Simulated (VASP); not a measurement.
# Al10Cu4S in VASP: a series of runs

The runs below take Al10Cu4S through single point, with PBEsol.

Program: VASP 6.6.1. These are calculated values, not measurements. Logs are shortened: lines on timing, memory, paths and dates and some standing lists are left out, and cuts for length are marked.

### Step 1. The cell of the first run

The cell holds a slab with vacuum, 15 atoms: a = 4.828 Å, b = 4.877 Å, c = 27.476 Å, α = 90.00°, β = 90.00°, γ = 119.67°.

### Step 2. Single point, PBEsol

Contents of INCAR:

```
SYSTEM = Al10Cu4S
PREC = Accurate ; ENCUT = 520
EDIFF = 1E-7 ; ISMEAR = 0
SIGMA = 0.1 ; LREAL = Auto
LASPH = .True. ; NELM = 100
ALGO = Normal ; ISIF = 2
LWAVE = .False. ; LCHARG = .False.
LDIPOL = .True. ; IDIPOL = 3
DIPOL = 0.5 0.5 0.477 ; GGA = PS
NBANDS = 53
```

Contents of KPOINTS:

```
Automatic mesh
0
Gamma
  7 7 1
  0 0 0
```

Contents of POSCAR:

```
Al10Cu4S
1.0
    4.8278486175      0.0000000000      0.0000000000
   -2.4139243087      4.2377626291      0.0000000000
    0.0000000000      0.0000000000     27.4755252581
Al Cu S
10 4 1
Direct
    0.4093199579      0.8186399157      0.3093662422
    0.0906800422      0.1813600843      0.3093662422
    0.7500000000      0.5000000000      0.3585125393
    0.2500000000      0.5000000000      0.4144576744
    0.9137482954      0.8274965908      0.4649223817
    0.5968079071      0.1936158142      0.4630513908
    0.2598321231      0.5196642463      0.5143915199
    0.7610295815      0.5220591630      0.5763497227
    0.4190183608      0.8380367215      0.6141262860
    0.1165413528      0.2330827056      0.6190828209
    0.7500000000      0.0000000000      0.3864851068
    0.2500000000      0.0000000000      0.3864851068
    0.2592379227      0.0212942648      0.5408989149
    0.7620563422      0.0212942648      0.5408989149
    0.6437516093      1.2875032187      0.6603392170
```

Potentials or basis: VASP PAW PBE potentials, release 64 (Al, Cu, S).

Run with:

```console
> cat potpaw_PBE.64/Al/POTCAR potpaw_PBE.64/Cu/POTCAR potpaw_PBE.64/S/POTCAR > POTCAR
> mpirun -np 1 vasp_std > vasp.out
```

OUTCAR:

```text
SYSTEM = Al10Cu4S
   PREC = Accurate
   ENCUT = 520
   EDIFF = 1E-7
   ISMEAR = 0
   LREAL = Auto
   LASPH = .True.
   NELM = 100
   ISIF = 2
   GGA = PS

 ion  position               nearest neighbor table
   1  0.409  0.819  0.309-  11 2.56  12 2.56   2 2.70   2 2.86   2 2.86   3 3.08   3 3.08   4 3.19
                             3 3.19
   2  0.091  0.181  0.309-  12 2.56  11 2.56   1 2.70   1 2.86   1 2.86   3 3.08   3 3.08   4 3.19
                             3 3.19
   3  0.750  0.500  0.359-  11 2.56  11 2.56  12 2.56  12 2.56   4 2.86   4 2.86   1 3.08   2 3.08
                             2 3.08   1 3.08   6 3.15   2 3.19   1 3.19   5 3.24
   4  0.250  0.500  0.414-  12 2.56  12 2.56  11 2.56  11 2.56   7 2.75   3 2.86   3 2.86   6 3.05
                             6 3.05   5 3.11   5 3.11   5 3.17   2 3.19   1 3.19   6 3.23
   5  0.914  0.827  0.465-  14 2.54  13 2.54  11 2.58  12 2.58   6 2.69   6 2.87   6 2.87   7 3.06
                             7 3.06   4 3.11   4 3.11   4 3.17   7 3.23   3 3.24   8 3.32
   6  0.597  0.194  0.463-  11 2.56  12 2.56  13 2.57  14 2.57   5 2.69   5 2.87   5 2.87   4 3.05
                             4 3.05   7 3.12   7 3.12   3 3.15   7 3.19   4 3.23
   7  0.260  0.520  0.514-  14 2.54  13 2.54  13 2.55  14 2.55   4 2.75   8 2.95   8 2.95   9 3.05
                             5 3.06   5 3.06   6 3.12   6 3.12  10 3.12   6 3.19   5 3.23
   8  0.761  0.522  0.576-  15 2.51  14 2.62  13 2.62  13 2.63  14 2.63   9 2.95   9 2.95  10 2.95
                            10 2.95   7 2.95   7 2.95   9 3.08  10 3.23   5 3.32
   9  0.419  0.838  0.614-  15 2.29  13 2.47  14 2.47  10 2.57  10 2.94  10 2.94   8 2.95   8 2.95
                             7 3.05   8 3.08
  10  0.117  0.233  0.619-   9 2.57  14 2.62  13 2.62  15 2.68  15 2.68   9 2.94   9 2.94   8 2.95
                             8 2.95   7 3.12   8 3.23
  11  0.750  0.000  0.386-  12 2.41  12 2.41   1 2.56   2 2.56   3 2.56   3 2.56   4 2.56   4 2.56
                             6 2.56   5 2.58
  12  0.250  0.000  0.386-  11 2.41  11 2.41   2 2.56   1 2.56   3 2.56   3 2.56   4 2.56   4 2.56
                             6 2.56   5 2.58
  13  0.259  0.021  0.541-  14 2.40  14 2.43   9 2.47   7 2.54   5 2.54   7 2.55   6 2.57  10 2.62
                             8 2.62   8 2.63
  14  0.762  0.021  0.541-  13 2.40  13 2.43   9 2.47   7 2.54   5 2.54   7 2.55   6 2.57  10 2.62
                             8 2.62   8 2.63
  15  0.644  0.288  0.660-   9 2.29   8 2.51  10 2.68  10 2.68

  LATTYP: Found a base centered orthorhombic cell.
 ALAT       =     4.8278486175
 B/A-ratio  =     1.7555490923
 C/A-ratio  =     5.6910494580

  Lattice vectors:

 A1 = (   2.4139243087,  -4.2377626291,   0.0000000000)
 A2 = (   2.4139243088,   4.2377626291,   0.0000000000)
 A3 = (   0.0000000000,   0.0000000000,  27.4755252581)

Analysis of symmetry for initial positions (statically):
=====================================================================
 Subroutine PRICEL returns:
 Original cell was already a primitive cell.

[... 170 lines left out ...]
 Gauss-broadening in eV      SIGMA  =   0.10
  energy-cutoff  :      520.00
  volume of cell :      562.13
 maximum number of plane-waves:     15191
   NGX = 17   NGY = 19   NGZ =103

 dipolmoment           0.000000      0.000000     -0.000292 electrons x Angstroem

 number of electron      80.0000024 magnetization

 dipolmoment           0.000000      0.000000      0.017821 electrons x Angstroem

 Free energy of the ion-electron system (eV)
  ---------------------------------------------------
  ext. energy  EPLUGINS =         0.00000000
  ---------------------------------------------------
  free energy    TOTEN  =       -63.13240959 eV

  energy without entropy =      -63.10208459  energy(sigma->0) =      -63.11724709

 E-fermi :   0.5033     XC(G=0):  -5.0033

 val. band max:        0.4977578608   @ k =   0.1429   0.2857   0.0000
 cond. band min:       0.5133809811   @ k =   0.1429   0.4286   0.0000
 fundamental gap:      0.0156231203
 Fermi energy:         0.5033159724

 k-point     1 :       0.0000    0.0000    0.0000
  band No.  band energies     occupation
      1     -13.1427      2.00000
      2     -10.0947      2.00000
      3      -9.1735      2.00000
      4      -7.5368      2.00000
      5      -5.8048      2.00000
      6      -4.9707      2.00000
[... 869 lines left out ...]
     51       4.5487      0.00000
     52       4.8341      0.00000
 [bands above 52 left out]

------------------------ aborting loop because EDIFF is reached ----------------------------------------

 vacuum level on the upper side and lower side of the slab       (xc-potential included)         0.030        -0.103

  FORCE on cell =-STRESS in cart. coord.  units (eV):
  Direction    XX          YY          ZZ          XY          YZ          ZX
  --------------------------------------------------------------------------------------
  -------------------------------------------------------------------------------------
  Total       -3.5727942     -4.3389660      0.6584343     -0.0000000      0.0485494      0.0000000
  in kB      -10.1831538    -12.3668917      1.8766650     -0.0000000      0.1383751      0.0000000
  external PRESSURE =      -6.8911268 kB  Pullay stress =       0.0000000 kB

 VOLUME and BASIS-vectors are now :
 -----------------------------------------------------------------------------
  energy-cutoff  :      520.00
  volume of cell :      562.13
      direct lattice vectors                 reciprocal lattice vectors
     4.827848617  0.000000000  0.000000000     0.207131598  0.117986788  0.000000000
    -2.413924309  4.237762629  0.000000000     0.000000000  0.235973576  0.000000000
     0.000000000  0.000000000 27.475525258     0.000000000  0.000000000  0.036396028

 POSITION                                       TOTAL-FORCE (eV/Angst)
 -----------------------------------------------------------------------------------
      0.00000      3.46920      8.50000         0.000000      0.062603     -0.060554
      0.00000      0.76856      8.50000        -0.000000     -0.088645     -0.110490
      2.41392      2.11888      9.85032        -0.000000     -0.023339     -0.213877
      0.00000      2.11888     11.38744         0.000000      0.013238     -0.080671
      2.41392      3.50673     12.77399        -0.000000     -0.005430      0.000699
      2.41392      0.82050     12.72258        -0.000000     -0.003675     -0.006049
     -0.00000      2.20221     14.13318         0.000000      0.009943      0.003302
      2.41392      2.21236     15.83551         0.000000      0.004704      0.011739
      0.00000      3.55140     16.87344         0.000000      0.006972      0.019327
      0.00000      0.98775     17.00963        -0.000000     -0.008354     -0.000318
      3.62089      0.00000     10.61888         0.042630      0.017580      0.217027
      1.20696      0.00000     10.61888        -0.042630      0.017580      0.217027
      1.20016      0.09024     14.86148        -0.000402      0.000968     -0.001444
      3.62769      0.09024     14.86148         0.000402      0.000968     -0.001444
      2.41392      1.21837     18.14317        -0.000000     -0.005111      0.005726
 -----------------------------------------------------------------------------------
    total drift:                               -0.000005      0.012560     -0.003707

  FREE ENERGIE OF THE ION-ELECTRON SYSTEM (eV)
  ---------------------------------------------------
  free  energy   TOTEN  =       -63.1324095850 eV

  energy  without entropy=      -63.1020845859  energy(sigma->0) =      -63.11724709

 vacuum level on the upper side and lower side of the slab         5.165         5.017
```

stdout:

```text
POSCAR found type information on POSCAR AlCuS
 POSCAR found :  3 types and      15 ions
 scaLAPACK will be used
 -----------------------------------------------------------------------------
|                                                                             |
|                                                                             |
|     You enforced a specific xc type in the INCAR file but a different       |
|     I HOPE YOU KNOW WHAT YOU ARE DOING!                                     |
|                                                                             |
 -----------------------------------------------------------------------------

 LDA part: xc-table for (Slater+PW92), standard interpolation
 POSCAR, INCAR and KPOINTS ok, starting setup
 FFT: planning ... GRIDC
 FFT: planning ... GRID_SOFT
 FFT: planning ... GRID
 WAVECAR not read
 entering main loop
```

It took 36 min on 1 thread of Intel Xeon 8259CL, shared host; peak memory 0.76 GiB.

What came out:

- Free energy: -63.1324 eV
- Largest force: 0.222 eV/Å
- Band gap on the k mesh: zero (bands 40 and 41 overlap by 0.68 eV)

Forces on the atoms (eV/Å):
```
Al   0.000  0.063 -0.061
Al   0.000 -0.089 -0.110
Al   0.000 -0.023 -0.214
Al   0.000  0.013 -0.081
Al   0.000 -0.005  0.001
Al   0.000 -0.004 -0.006
Al   0.000  0.010  0.003
Al   0.000  0.005  0.012
Al   0.000  0.007  0.019
Al   0.000 -0.008  0.000
Cu   0.043  0.018  0.217
Cu  -0.043  0.018  0.217
Cu   0.000  0.001 -0.001
Cu   0.000  0.001 -0.001
S    0.000 -0.005  0.006
```

Levels at points of the mesh, in eV from the Fermi level:
```tsv
k point	band 37	band 38	band 39	band 40	band 41	band 42	band 43	band 44
(0.00, 0.00, 0.00)	-1.27	-0.93	-0.78	-0.54	-0.30	-0.26	-0.12	0.71
```

Caveat: the PAW data sets were made with another functional, which shifts forces and pressure a little. With open d or f shells a metallic result of PBEsol can be an artefact of self-interaction; +U or a hybrid may open a gap.

### Step 3. Single point, PBEsol

Contents of INCAR:

```
ALGO = Normal ; DIPOL = 0.5 0.5 0.477
EDIFF = 1E-6 ; ENCUT = 520
GGA = PS ; IDIPOL = 3
ISIF = 2 ; ISMEAR = 0
LASPH = T ; LCHARG = T
LDIPOL = T ; LELF = T
LREAL = Auto ; LVACPOTAV = T
LVHAR = T ; LWAVE = F
NBANDS = 53 ; NELM = 80
PREC = Accurate ; SIGMA = 0.1
```

Contents of KPOINTS:

```
k-points
0
Gamma
  7 7 1
```

Contents of POSCAR:

```
Al10Cu4S
1.0
    4.8278486175      0.0000000000      0.0000000000
   -2.4139243087      4.2377626291      0.0000000000
    0.0000000000      0.0000000000     27.4755252581
Al Cu S
10 4 1
Direct
    0.4093199579      0.8186399157      0.3093662422
    0.0906800422      0.1813600843      0.3093662422
    0.7500000000      0.5000000000      0.3585125393
    0.2500000000      0.5000000000      0.4144576744
    0.9035869149      0.8071738298      0.4630435597
    0.5866428096      0.1732856192      0.4649264423
    0.2401144322      0.4802288645      0.5143846486
    0.7389684637      0.4779369275      0.5763322424
    0.3835248994      0.7670497987      0.6188290609
    0.0812024273      0.1624048546      0.6140874205
    0.7500000000      0.0000000000      0.3864851068
    0.2500000000      0.0000000000      0.3864851068
    0.2408400749     -0.0211152110      0.5408978434
    0.7380447141     -0.0211152110      0.5408978434
    0.8564902547      0.7129805094      0.6602829853
```

Potentials or basis: VASP PAW PBE potentials, release 64 (Al, Cu, S).

Run with:

```console
> cat potpaw_PBE.64/Al/POTCAR potpaw_PBE.64/Cu/POTCAR potpaw_PBE.64/S/POTCAR > POTCAR
> mpirun -np 1 vasp_std > vasp.out
```

Run time: 37 min. Hardware: 1 thread of Intel Xeon 8259CL, shared host; peak memory 0.75 GiB.

Results (log left out):

| Quantity | Value |
| --- | --- |
| Free energy | -63.1323 eV |
| Largest force | 0.222 eV/Å |
| Band gap on the k mesh | zero (bands 40 and 41 overlap by 0.68 eV) |

Forces in eV/Å, atoms in the order of the input:
```
Al   0.000  0.089 -0.111
Al   0.000 -0.063 -0.061
Al   0.000  0.024 -0.214
Al   0.000 -0.011 -0.080
Al   0.000 -0.004 -0.007
Al   0.000  0.000 -0.001
Al   0.000  0.000 -0.001
Al   0.000  0.000  0.014
Al   0.000  0.011  0.021
Al   0.000 -0.012  0.026
Cu  -0.045 -0.016  0.216
Cu   0.045 -0.016  0.216
Cu   0.002 -0.003 -0.011
Cu  -0.002 -0.003 -0.011
S    0.000  0.004  0.003
```

Levels at points of the mesh, in eV from the Fermi level:
| k point | band 38 | band 39 | band 40 | band 41 | band 42 | band 43 |
| --- | --- | --- | --- | --- | --- | --- |
| (0.00, 0.00, 0.00) | -0.93 | -0.78 | -0.54 | -0.30 | -0.27 | -0.12 |

Caveat: the PAW data sets were made with another functional, which shifts forces and pressure a little.
